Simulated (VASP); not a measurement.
# Hf3N2 in VASP: notebook

The runs below take Hf3N2 through single point, relaxation of shape and atoms at fixed volume, with PBEsol.

Everything below comes from runs of VASP 6.6.1. Logs are shortened: lines on timing, memory, paths and dates and some standing lists are left out, and cuts for length are marked.

## 1. The cell of the first run

Symmetry: C2/m, No. 12, monoclinic system. Conventional cell: a = 5.543 Å, b = 3.193 Å, c = 8.243 Å, α = 90.00°, β = 103.97°, γ = 90.00°. Within 3.0 Å of Hf (site symmetry m) lie 3 N at 2.28 to 2.30 Å. Within 3.0 Å of Hf (site symmetry 2/m) lie 6 N at 2.26 to 2.27 Å. N (site symmetry m) has 6 Hf at 2.26 to 2.30 Å within 3.0 Å.

## 2. Single point, PBEsol (strain along c alone, the other axes held: +4.0 %, then relaxed in part)

Input file INCAR:

```
  PREC = Accurate
  ENCUT = 520
  EDIFF = 1E-6
  ISMEAR = 0
  SIGMA = 0.1
  LREAL = False
  LASPH = True
  NELM = 80
  ALGO = Normal
  ISIF = 2
  LWAVE = False
  LCHARG = False
  GGA = PS
  NBANDS = 28
```

Input file KPOINTS:

```
Automatic mesh
0
Gamma
  12 12 12
```

Input file POSCAR:

```
Hf3N2
1.0
    1.5966746458      0.8540793802      7.9914890489
   -1.5966746458      0.8540793802      7.9914890489
    0.0000000000     -1.9174283160      8.0165160910
Hf N
3 2
Direct
    0.7809118439      0.7809118439      0.7734422722
    0.2190881561      0.2190881561      0.2265577278
    0.0000000000      0.0000000000      0.0000000000
    0.6101482564      0.6101482564      0.6148824556
    0.3898517436      0.3898517436      0.3851175444
```

Potentials or basis: VASP PAW PBE potentials, release 64 (Hf_pv, N).

On the command line:

```console
$ cat potpaw_PBE.64/Hf_pv/POTCAR potpaw_PBE.64/N/POTCAR > POTCAR
$ mpirun -np 1 vasp_std > vasp.out
```

OUTCAR:

```text
PREC = Accurate
   ENCUT = 520
   EDIFF = 1E-6
   ISMEAR = 0
   LREAL = False
   LASPH = True
   NELM = 80
   ISIF = 2
   GGA = PS

 ion  position               nearest neighbor table
   1  0.781  0.781  0.773-   5 2.28   5 2.30   5 2.30   2 3.18   2 3.24   2 3.24   3 3.25   3 3.25
                             3 3.28
   2  0.219  0.219  0.227-   4 2.28   4 2.30   4 2.30   1 3.18   1 3.24   1 3.24   3 3.25   3 3.25
                             3 3.28
   3  0.000  0.000  0.000-   4 2.26   5 2.26   4 2.27   4 2.27   5 2.27   5 2.27   2 3.25   1 3.25
                             2 3.25   1 3.25   2 3.28   1 3.28
   4  0.610  0.610  0.615-   3 2.26   3 2.27   3 2.27   2 2.28   2 2.30   2 2.30
   5  0.390  0.390  0.385-   3 2.26   3 2.27   3 2.27   1 2.28   1 2.30   1 2.30

  LATTYP: Found a base centered monoclinic cell.
 ALAT       =     5.5432413849
 B/A-ratio  =     0.5760797825
 C/A-ratio  =     1.4869705715
 COS(beta)  =    -0.2413957241

  Lattice vectors:

 A1 = (   1.5966746458,   2.7715076962,  -0.0250270421)
 A2 = (  -1.5966746458,   2.7715076962,  -0.0250270421)
 A3 = (   0.0000000000,  -1.9174283160,   8.0165160910)

Analysis of symmetry for initial positions (statically):
=====================================================================
 Subroutine PRICEL returns:
 Original cell was already a primitive cell.

 Routine SETGRP: Setting up the symmetry group for a
 base centered monoclinic supercell.

 Subroutine GETGRP returns: Found  4 space group operations
 (whereof  4 operations were pure point group operations)
 out of a pool of  4 trial point group operations.

The static configuration has the point symmetry C_2h.

Analysis of symmetry for dynamics (positions and initial velocities):
=====================================================================
 Subroutine PRICEL returns:
 Original cell was already a primitive cell.

 Routine SETGRP: Setting up the symmetry group for a
 base centered monoclinic supercell.

 Subroutine GETGRP returns: Found  4 space group operations
 (whereof  4 operations were pure point group operations)
 out of a pool of  4 trial point group operations.

The dynamic configuration has the point symmetry C_2h.

 Subroutine INISYM returns: Found  4 space group operations
 (whereof  4 operations are pure point group operations),
 and found     1 'primitive' translations

----------------------------------------------------------------------------------------

                                     Primitive cell

  volume of cell :      70.7961

  direct lattice vectors                    reciprocal lattice vectors
     1.596674646  0.854079380  7.991489049     0.313150836  0.180797719  0.043244055
    -1.596674646  0.854079380  7.991489049    -0.313150836  0.180797719  0.043244055
     0.000000000 -1.917428316  8.016516091     0.000000000 -0.360466561  0.038524367

  length of vectors
     8.194066068  8.194066068  8.242636810     0.364172088  0.364172088  0.362519336

  position of ions in fractional coordinates (direct lattice)
     0.780911844  0.780911844  0.773442272
     0.219088156  0.219088156  0.226557728
     0.000000000  0.000000000  0.000000000
     0.610148256  0.610148256  0.614882456
     0.389851744  0.389851744  0.385117544

  ion indices of the primitive-cell ions
   primitive index   ion index
                 1           1
                 2           2
                 3           3
                 4           4
                 5           5

----------------------------------------------------------------------------------------

 KPOINTS: Automatic mesh

Automatic generation of k-mesh.
 Grid dimensions read from file:
 generate k-points for:   12   12   12

 Generating k-lattice:

  Cartesian coordinates                     Fractional coordinates (reciprocal lattice)
     0.026095903  0.015066477  0.003603671     0.083333333  0.000000000  0.000000000
    -0.026095903  0.015066477  0.003603671     0.000000000  0.083333333  0.000000000
     0.000000000 -0.030038880  0.003210364     0.000000000  0.000000000  0.083333333

  Length of vectors
     0.030347674  0.030347674  0.030209945

  Shift w.r.t. Gamma in fractional coordinates (k-lattice)
     0.000000000  0.000000000  0.000000000

 Subroutine IBZKPT returns following result:
 ===========================================

 Found    476 irreducible k-points:

 Following reciprocal coordinates:
            Coordinates               Weight
  0.000000  0.000000  0.000000      1.000000
  0.083333  0.000000 -0.000000      4.000000
  0.166667  0.000000 -0.000000      4.000000
  0.250000  0.000000 -0.000000      4.000000
  0.333333  0.000000 -0.000000      4.000000
  0.416667  0.000000  0.000000      4.000000
[... 16 lines left out ...]
  0.500000  0.166667  0.000000      4.000000
 -0.416667  0.166667 -0.000000      4.000000
 [... further k-points ...]
   k-points           NKPTS =    476   k-points in BZ     NKDIM =    476   number of bands    NBANDS=     28
   number of dos      NEDOS =    301   number of ions     NIONS =      5
   total plane-waves  NPLWV = 262144
   dimension x,y,z NGX =    64 NGY =   64 NGZ =   64
   dimension x,y,z NGXF=   128 NGYF=  128 NGZF=  128
   ions per type =               3   2
   NGX,Y,Z   is equivalent  to a cutoff of  12.98, 12.98, 12.91 a.u.
   NGXF,Y,Z  is equivalent  to a cutoff of  25.97, 25.97, 25.82 a.u.
 SYSTEM =  unknown system
   PREC   = accura    normal or accurate (medium, high low for compatibility)
   ISTART =      0    job   : 0-new  1-cont  2-samecut
   ICHARG =      2    charge: 1-file 2-atom 10-const
   ISPIN  =      1    spin polarized calculation?
   LNONCOLLINEAR =      F non collinear calculations
   LSORBIT =      F    spin-orbit coupling
   LASPH  =      T    aspherical Exc in radial PAW
   ENCUT  =  520.0 eV  38.22 Ry    6.18 a.u.  15.24 15.24 15.33*2*pi/ulx,y,z
   NELM   =     80;   NELMIN=  2; NELMDL= -5     # of ELM steps
   EDIFF  = 0.1E-05   stopping-criterion for ELM
   LREAL  =      F    real-space projection
   EDIFFG = 0.1E-04   stopping-criterion for IOM
   NSW    =      0    number of steps for IOM
   IBRION =     -1    ionic relax: 0-MD 1-quasi-New 2-CG
   NFREE  =      0    steps in history (QN), initial steepest desc. (CG)
   ISIF   =      2    stress and relaxation
   ISYM   =      2    0-nonsym 1-usesym 2-fastsym
   POTIM  = 0.5000    time-step for ionic-motion
   TEBEG  =    0.0;   TEEND  =   0.0 temperature during run
   PSTRESS=    0.0 pullay stress
   NELECT =      40.0000    total number of electrons
   NUPDOWN=      -1.0000    fix difference up-down
   EMIN   =  10.00;   EMAX   =-10.00  energy-range for DOS
   EFERMI =   0.00;   METHOD = LEGACY
   ISMEAR =     0;   SIGMA  =   0.10  broadening in eV -4-tet -1-fermi 0-gaus
   EFERMI_NEDOS =   21; number of points for ismear=-14 and -15
   IALGO  =     38    algorithm
   IMIX   =      4    mixing-type and parameters
     AMIX     =   0.40;   BMIX     =  1.00
     AMIX_MAG =   1.60;   BMIX_MAG =  1.00
  volume/ion in A,a.u.               =      14.16        95.55
  Fermi-wavevector in a.u.,A,eV,Ry     =   1.353397  2.557549 24.921555  1.831683
  Thomas-Fermi vector in A             =   2.480655
   LORBIT       =      0    0 simple, 1 ext, 2 COOP (PROOUT), +10 PAW based schemes
   GGA     = PS    functional components
   LHFCALC =     F    Hartree Fock is set to
   AEXX    =    0.0000 exact exchange contribution
   IVDW    =     0    specifies the selected vdW correction
   LEPSILON=     F    determine dielectric tensor
   LRPA    =     F    only Hartree local field effects (RPA)
 non-spin polarized calculation
 Gauss-broadening in eV      SIGMA  =   0.10
  energy-cutoff  :      520.00
  volume of cell :       70.80
 maximum number of plane-waves:      1926
 NGX is ok and might be reduce to    64
   NGX = 31   NGY = 31   NGZ = 31

 number of electron      39.9999999 magnetization

 Free energy of the ion-electron system (eV)
  ---------------------------------------------------
  ext. energy  EPLUGINS =         0.00000000
  ---------------------------------------------------
  free energy    TOTEN  =       -56.67772762 eV

  energy without entropy =      -56.67052007  energy(sigma->0) =      -56.67412385

 E-fermi :   6.3122     XC(G=0): -12.2457

 val. band max:        6.3111087232   @ k =  -0.4167   0.1667   0.2500
 cond. band min:       6.3140577136   @ k =  -0.4167   0.2500   0.1667
 fundamental gap:      0.0029489904
 Fermi energy:         6.3121770706

 k-point     1 :       0.0000    0.0000    0.0000
  band No.  band energies     occupation
      1     -25.1722      2.00000
      2     -24.6983      2.00000
      3     -24.6905      2.00000
      4     -24.4517      2.00000
      5     -24.0259      2.00000
      6     -23.8893      2.00000
[... 20 lines left out ...]
     27       8.8646      0.00000
     28       9.8729      0.00000

 k-point     2 :       0.0833    0.0000   -0.0000
  band No.  band energies     occupation
      1     -25.1599      2.00000
      2     -24.7535      2.00000
      3     -24.7030      2.00000
      4     -24.4307      2.00000
      5     -24.0340      2.00000
      6     -23.9245      2.00000
[... 20 lines left out ...]
     27       9.1615      0.00000
     28       9.8282      0.00000

 k-point     3 :       0.1667    0.0000   -0.0000
  band No.  band energies     occupation
      1     -25.1261      2.00000
      2     -24.8950      2.00000
      3     -24.7323      2.00000
      4     -24.3855      2.00000
      5     -24.0820      2.00000
      6     -24.0191      2.00000
[... 20 lines left out ...]
     27       9.8475      0.00000
     28      10.0971      0.00000

 k-point     4 :       0.2500    0.0000   -0.0000
  band No.  band energies     occupation
      1     -25.0900      2.00000
      2     -25.0647      2.00000
      3     -24.7719      2.00000
      4     -24.3388      2.00000
      5     -24.2051      2.00000
      6     -24.1661      2.00000
[... 20 lines left out ...]
     27      10.3699      0.00000
     28      10.6546      0.00000

 k-point     5 :       0.3333    0.0000   -0.0000
  band No.  band energies     occupation
      1     -25.2488      2.00000
      2     -25.0314      2.00000
      3     -24.8112      2.00000
      4     -24.3678      2.00000
      5     -24.3379      2.00000
      6     -24.2351      2.00000
[... 20 lines left out ...]
     27      10.6653      0.00000
     28      11.0538      0.00000

 k-point     6 :       0.4167    0.0000    0.0000
  band No.  band energies     occupation
      1     -25.3703      2.00000
      2     -24.9991      2.00000
      3     -24.8396      2.00000
      4     -24.4607      2.00000
      5     -24.4332      2.00000
      6     -24.2075      2.00000
[... 463 lines left out ...]
      5     -24.2530      2.00000
      6     -24.1943      2.00000
[... 20 lines left out ...]
     27      10.1965      0.00000
     28      11.0546      0.00000

 k-point    22 :       0.4167    0.1667   -0.0000
  band No.  band energies     occupation
      1     -25.2401      2.00000
      2     -25.0122      2.00000
      3     -24.9013      2.00000
      4     -24.3656      2.00000
      5     -24.3362      2.00000
      6     -24.2180      2.00000
[... 20 lines left out ...]
     27      10.9212      0.00000
     28      11.3737      0.00000

 k-point    23 :       0.5000    0.1667    0.0000
  band No.  band energies     occupation
      1     -25.3227      2.00000
      2     -24.9804      2.00000
      3     -24.9514      2.00000
      4     -24.4230      2.00000
      5     -24.4079      2.00000
      6     -24.1937      2.00000
[... 20 lines left out ...]
     27      11.3433      0.00000
     28      11.7579      0.00000

 k-point    24 :      -0.4167    0.1667   -0.0000
  band No.  band energies     occupation
      1     -25.3540      2.00000
      2     -24.9707      2.00000
      3     -24.9674      2.00000
      4     -24.4484      2.00000
      5     -24.4290      2.00000
      6     -24.1717      2.00000
[... 20 lines left out ...]
     27      11.2150      0.00000
     28      12.0335      0.00000

 [... further k-points ...]

------------------------ aborting loop because EDIFF is reached ----------------------------------------

  FORCE on cell =-STRESS in cart. coord.  units (eV):
  Direction    XX          YY          ZZ          XY          YZ          ZX
  --------------------------------------------------------------------------------------
  -------------------------------------------------------------------------------------
  Total       -2.8195398     -2.7210661     -6.7490821      0.0000000      0.9041658      0.0000000
  in kB      -63.8086659    -61.5801197   -152.7376650      0.0000000     20.4620664      0.0000000
  external PRESSURE =     -92.7088168 kB  Pullay stress =       0.0000000 kB

 VOLUME and BASIS-vectors are now :
 -----------------------------------------------------------------------------
  energy-cutoff  :      520.00
  volume of cell :       70.80
      direct lattice vectors                 reciprocal lattice vectors
     1.596674646  0.854079380  7.991489049     0.313150836  0.180797719  0.043244055
    -1.596674646  0.854079380  7.991489049    -0.313150836  0.180797719  0.043244055
     0.000000000 -1.917428316  8.016516091     0.000000000 -0.360466561  0.038524367

 POSITION                                       TOTAL-FORCE (eV/Angst)
 -----------------------------------------------------------------------------------
      0.00000     -0.14910     18.68161         0.000000     -0.000688     -0.073132
      0.00000     -0.06017      5.31788         0.000000      0.000688      0.073132
      0.00000      0.00000      0.00000         0.000000      0.000000      0.000000
      0.00000     -0.13676     14.68120         0.000000      0.000737      0.031400
      0.00000     -0.07251      9.31829         0.000000     -0.000737     -0.031400
 -----------------------------------------------------------------------------------
    total drift:                               -0.000000     -0.000000      0.000000

  FREE ENERGIE OF THE ION-ELECTRON SYSTEM (eV)
  ---------------------------------------------------
  free  energy   TOTEN  =       -56.6777276223 eV

  energy  without entropy=      -56.6705200705  energy(sigma->0) =      -56.67412385
```

It took 69 min on 1 thread of Intel Xeon 6975P-C (Granite Rapids), shared host; peak memory 1.1 GiB.

What came out:

| Quantity | Value |
| --- | --- |
| Free energy | -56.6777 eV |
| Pressure | -9.3 GPa |
| Largest force | 0.073 eV/Å |
| Band gap on the k mesh | zero (bands 20 and 21 overlap by 1.12 eV) |

Forces in eV/Å, atoms in the order of the input:
```
Hf   0.000 -0.001 -0.073
Hf   0.000  0.001  0.073
Hf   0.000  0.000  0.000
N    0.000  0.001  0.031
N    0.000 -0.001 -0.031
```

Levels at points of the mesh, in eV from the Fermi level:
| k point | band 17 | band 18 | band 19 | band 20 | band 21 | band 22 | band 23 | band 24 |
| --- | --- | --- | --- | --- | --- | --- | --- | --- |
| (0.00, 0.00, 0.00) | -3.43 | -3.20 | 0.26 | 0.29 | 0.79 | 0.86 | 1.89 | 1.96 |
| (0.50, 0.00, 0.00) | -3.84 | -2.44 | -1.01 | -0.43 | -0.36 | 2.78 | 2.98 | 4.30 |
| (0.50, 0.50, 0.00) | -3.89 | -2.91 | -0.79 | -0.36 | 0.26 | 1.59 | 3.36 | 4.23 |
| (0.00, 0.00, 0.50) | -3.80 | -2.47 | -0.97 | -0.46 | -0.45 | 2.68 | 2.95 | 4.29 |
| (0.50, 0.00, 0.50) | -3.93 | -2.89 | -0.87 | -0.22 | 0.36 | 1.68 | 3.35 | 4.23 |
| (0.50, 0.50, 0.50) | -3.50 | -1.88 | -1.17 | 0.55 | 0.61 | 1.34 | 1.42 | 2.68 |

Caveat: the cell differs from its parent crystal (strain along c alone, the other axes held: +4.0 %, then relaxed in part); the stress differs along the axes, from -15 to -6 GPa; the PAW data sets were made with another functional, which shifts forces and pressure a little; spin-orbit coupling is left out, which moves the levels of the heavy elements.

## 3. Relaxation of shape and atoms at fixed volume, PBEsol (12.80 Å³/atom)

This run uses another cell than the first one, of 12.80 Å³/atom.

Input file INCAR:

```
ALGO = Normal
EDIFF = 1E-6
EDIFFG = -0.01
ENCUT = 600
GGA = PS
IBRION = 2
ISIF = 4
ISMEAR = 0
LASPH = True
LCHARG = False
LREAL = False
LWAVE = False
NELM = 100
NSW = 50
PREC = Accurate
SIGMA = 0.1
```

Input file KPOINTS:

```
k-points
0
Gamma
  12 12 12
```

Input file POSCAR:

```
Hf3N2
1.0
    1.5639220142      0.9029307959      7.5523629860
   -1.5639220142      0.9029307959      7.5523629860
    0.0000000000     -1.8058615917      7.5523629860
Hf N
3 2
Direct
    0.7793514210      0.7793514210      0.7793514210
    0.2206485790      0.2206485790      0.2206485790
    0.0000000000      0.0000000000      0.0000000000
    0.6109060575      0.6109060575      0.6109060575
    0.3890939425      0.3890939425      0.3890939425
```

Potentials or basis: VASP PAW PBE potentials, release 64 (Hf_pv, N).

On the command line:

```console
$ cat potpaw_PBE.64/Hf_pv/POTCAR potpaw_PBE.64/N/POTCAR > POTCAR
$ mpirun -np 1 vasp_std > vasp.out
```

Run time: 32 min. Hardware: 1 thread of Intel Xeon 6975P-C (Granite Rapids), shared host; peak memory 0.81 GiB.

The run converged. Its results:

* Free energy: -56.6696 eV
* Energy gained by relaxing: 0.1 meV/atom
* Ionic steps: 5
* Pressure after relaxing: 14.2 GPa
* Band gap on the k mesh: zero (bands 20 and 21 overlap by 0.93 eV)

The path:
| step | energy change (eV) | largest force (eV/Å) | pressure (GPa) | volume (Å³) |
| --- | --- | --- | --- | --- |
| 1 | 0.0000 | 0.0936 | 14.41 | 63.99 |
| 2 | -0.0006 | 0.0160 | 14.26 | 63.99 |
| 3 | -0.0006 | 0.0141 | 14.25 | 63.99 |
| 4 | -0.0006 | 0.0136 | 14.25 | 63.99 |
| 5 | -0.0006 | 0.0014 | 14.24 | 63.99 |

Final structure:
```
Hf N
1.0
     1.56320    0.90252    7.55932
    -1.56320    0.90252    7.55932
     0.00000   -1.80503    7.55932
Hf N
3 2
Direct
  0.77956 0.77956 0.77956
  0.22044 0.22044 0.22044
  0.00000 0.00000 0.00000
  0.61078 0.61078 0.61078
  0.38922 0.38922 0.38922
```

Levels at points of the mesh, in eV from the Fermi level:
```
           k point  band 16  band 17  band 18  band 19  band 20  band 21  band 22  band 23  band 24
(0.00, 0.00, 0.00)    -3.77    -3.77    -2.91     0.36     0.52     0.82     0.82     1.97     1.97
(0.50, 0.00, 0.00)    -4.87    -4.04    -2.65    -1.00    -0.44    -0.23     3.01     3.56     4.65
(0.50, 0.50, 0.00)    -4.81    -4.18    -3.27    -0.84    -0.07     0.60     1.97     3.48     4.53
(0.50, 0.50, 0.50)    -3.88    -3.88    -1.62    -1.00     0.47     0.47     1.70     1.71     3.00
```

Caveat: the PAW data sets were made with another functional, which shifts forces and pressure a little; spin-orbit coupling is left out, which moves the levels of the heavy elements.
